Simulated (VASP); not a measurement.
Set up this calculation in VASP 6.6.1, as the native input.

* Task: relaxation of cell and atoms
* Functional: PBE
* Potentials or basis: VASP PAW PBE potentials, release 64 (Cd)
* Cutoff: 500 eV
* k mesh: 8 × 8 × 4
* Occupations: gaussian, width 0.05 eV
* Spin: no spin polarisation
* Dipole correction: no
* Further INCAR settings: ALGO = Normal; EDIFF = 1e-07; IBRION = 2; EDIFFG = -0.03; NSW = 80; ISIF = 3

The structure of Cd lies in POSCAR:

```
Cd
1.0
    2.9800000000      0.0000000000      0.0000000000
   -1.4900000000      2.5807557033      0.0000000000
    0.0000000000      0.0000000000      5.6202800000
Cd
2
Direct
    0.3333333333      0.6666666667      0.7500000000
    0.6666666667      0.3333333333      0.2500000000
```

The input as run:

INCAR

```
PREC = Accurate
ENCUT = 500
EDIFF = 1E-7
ISMEAR = 0
SIGMA = 0.05
LREAL = False
LASPH = True
NELM = 120
ALGO = Normal
ISIF = 3
LWAVE = False
LCHARG = False
GGA = PE
IBRION = 2
NSW = 80
EDIFFG = -0.03
GGA_COMPAT = False
NELMIN = 4
```

KPOINTS

```
regular mesh
0
Gamma
  8 8 4
```

Potentials or basis: VASP PAW PBE potentials, release 64 (Cd).

Command:

```sh
$ cat potpaw_PBE.64/Cd/POTCAR > POTCAR
$ mpirun -np 1 vasp_std > vasp.out
```

Results of the run:

```
Relaxed volume                        : 22.73 Å³/atom
Relaxed cell                          : a = 3.092 Å, b = 3.092 Å, c = 5.490 Å, α = 90.00°, β = 90.00°, γ = 120.00°
Space group after relaxing (to 0.1 Å) : P6_3/mmc (No. 194)
Energy gained by relaxing             : 21.3 meV/atom
Ionic steps                           : 14
Pressure after relaxing               : -0.1 GPa
Band gap on the k mesh                : zero (bands 12 and 13 overlap by 3.65 eV)
```

It took 2 min on 1 thread of Intel Xeon 8481C, with other jobs on the host, peak memory 0.17 GiB.
